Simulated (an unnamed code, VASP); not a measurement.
One calculation of La3O2, two programs

Contents of INCAR:

```
PREC     = Accurate       # precision mode
ENCUT    = 600            # plane-wave cutoff, eV
EDIFF    = 1E-7           # SCF threshold, eV
ISMEAR   = 0              # smearing method
SIGMA    = 0.1            # smearing width, eV
LREAL    = F              # projectors in reciprocal space
LASPH    = T              # aspherical terms in the spheres
NELM     = 60             # most SCF steps
ALGO     = Normal         # electronic algorithm
ISIF     = 3              # what is computed and relaxed
LWAVE    = F              # write WAVECAR
LCHARG   = F              # write CHGCAR
GGA      = PE             # functional
IBRION   = 2              # ionic algorithm
NSW      = 90             # ionic steps
EDIFFG   = -0.04          # ionic threshold
```

KPOINTS

```
regular mesh
0
Gamma
  3 3 3
```

Contents of POSCAR:

```
La3O2
1.0
    3.7718035600      2.1776518000      3.0049039600
   -3.7718035600      2.1776518000      3.0049039600
    0.0000000000     -4.3553036000      3.0049039600
La O
3 2
Direct
    0.0000000000      0.5000000000      0.0000000000
    0.0000000000      0.0000000000      0.5000000000
    0.5000000000      0.0000000000      0.0000000000
    0.8187567600      0.8187567600      0.8187567600
    0.1812432400      0.1812432400      0.1812432400
```

Input for the unnamed code:

```yaml
crystal:
  lattice:
    - [3.77180356, 2.1776518, 3.00490396]
    - [-3.77180356, 2.1776518, 3.00490396]
    - [0.0, -4.3553036, 3.00490396]
  atoms:
    - { symbol: La, position: [0.0, 0.5, 0.0] }
    - { symbol: La, position: [0.0, 0.0, 0.5] }
    - { symbol: La, position: [0.5, 0.0, 0.0] }
    - { symbol: O, position: [0.81875676, 0.81875676, 0.81875676] }
    - { symbol: O, position: [0.18124324, 0.18124324, 0.18124324] }
basis:
  ecutwfc: 420
kpoints:
  mp_grid: { grid: [3, 3, 3] }
hamiltonian:
  xc: pbe
scf:
  occupations: { method: gaussian, width: 0.1 }
  lower_state_search: "off"
output:
  forces: true
  stress: true
  eigenvalues: true
relax:
  adjacent_minimum: "off"
  f_tol: 0.04
  max_steps: 70
  cell: { stress_tol: 0.4 }
```

Change from the starting cell: species swapped into the Br2Cl3 type (R-3m, No. 166).

Alike in both runs: task relaxation of cell and atoms; functional PBE; k mesh 3 × 3 × 3; occupations gaussian, width 0.1 eV; no spin polarisation.

|  | VASP | unnamed code |
| --- | --- | --- |
| version | VASP 6.6.1 | unnamed code |
| potentials or method | VASP PAW PBE potentials, release 64 (La, O), cutoff 600 eV | scalar-relativistic, plane waves, PAW |
| valence electrons in the cell | 45 | 45 |

```csv
,VASP,unnamed code,unnamed code less VASP
"gap on the k mesh at the Fermi level, each at its own relaxed structure (eV)",none,none,-
relaxed volume (Å³/atom),37.03,36.66,-0.368
relaxed cell length with the largest relative difference (Å),5.703,5.683,-0.0200
```

A gap of «none» marks a metal or a gap that the smearing closes.

The k mesh is coarse, so the values compare programs but aren't converged. Spin-orbit coupling is off throughout. Noted on VASP's run: the volume moved by over 15 %.

How long it took:

|  | unnamed code | VASP |
| --- | --- | --- |
| wall time | 45 s | not given |
| run on | 1 thread | 1 core |
| processor | Intel Xeon at 2.5 GHz (Skylake/Cascade Lake) | Intel Xeon 6975P-C (Granite Rapids) |
| launch command | `dft run input.yaml --threads 1 --pin off --max-ram 2560MiB --backend cpu --events-out ev --progress --plain --runs-dir out` | `mpirun -np 1 vasp_std > vasp.out` |

Each run was timed once on a host shared with other jobs, which can slow it. The unnamed code's time covers its whole relaxation, of 7 steps. The unnamed code was a development build.
